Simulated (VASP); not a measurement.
Input of a VASP 6.6.1 run:

Contents of INCAR:

```
PREC = Accurate
ENCUT = 600
EDIFF = 1E-7
ISMEAR = 0
SIGMA = 0.1
LREAL = F
LASPH = T
NELM = 100
ALGO = Normal
ISIF = 3
LWAVE = F
LCHARG = F
GGA = PE
IBRION = 2
NSW = 100
EDIFFG = -0.01
```

The input KPOINTS:

```
regular mesh
0
Gamma
  8 8 14
```

File POSCAR:

```
HgSbH4
1.0
    5.4637410016      0.0000000000      0.0000000000
    0.0000000000      5.4637410016      0.0000000000
    0.0000000000      0.0000000000      2.6874796624
Hg Sb H
1 1 4
Direct
    0.5000000000      0.5000000000      0.5000000000
    0.0000000000      0.0000000000      0.5000000000
    0.0000000000      0.5000000000      0.0000000000
    0.5000000000      0.0000000000      0.0000000000
    0.0000000000      0.5000000000      0.5000000000
    0.5000000000      0.0000000000      0.5000000000
```

Potentials or basis: VASP PAW PBE potentials, release 64 (Hg, Sb, H).

The run is started by

```bash
$ cat potpaw_PBE.64/Hg/POTCAR potpaw_PBE.64/Sb/POTCAR potpaw_PBE.64/H/POTCAR > POTCAR
$ mpirun -np 1 vasp_std > vasp.out
```

(1) What does it give for the relaxed volume?

(2) What does it give for the relaxed cell?

(3) What does it give for the band gap on the k mesh?

## Answers

(1) 18.34 Å³/atom.

(2) a = 6.527 Å, b = 6.527 Å, c = 2.583 Å, α = 90.00°, β = 90.00°, γ = 90.00°.

(3) zero (an odd number of electrons rules out a gap without spin polarisation).

Caveat: the volume moved by over 15 % at a fixed basis, so the end points are rough; spin-orbit coupling is left out, which moves the levels of the heavy elements; an odd number of electrons without spin polarisation forces a metal; a magnetic or distorted state may lie lower.

Time and hardware: the PBE cell relaxation behind this (6 atoms in its input) took 10 min of wall time on one MPI rank of Intel Xeon 6975P-C (Granite Rapids). The host was shared with other jobs.
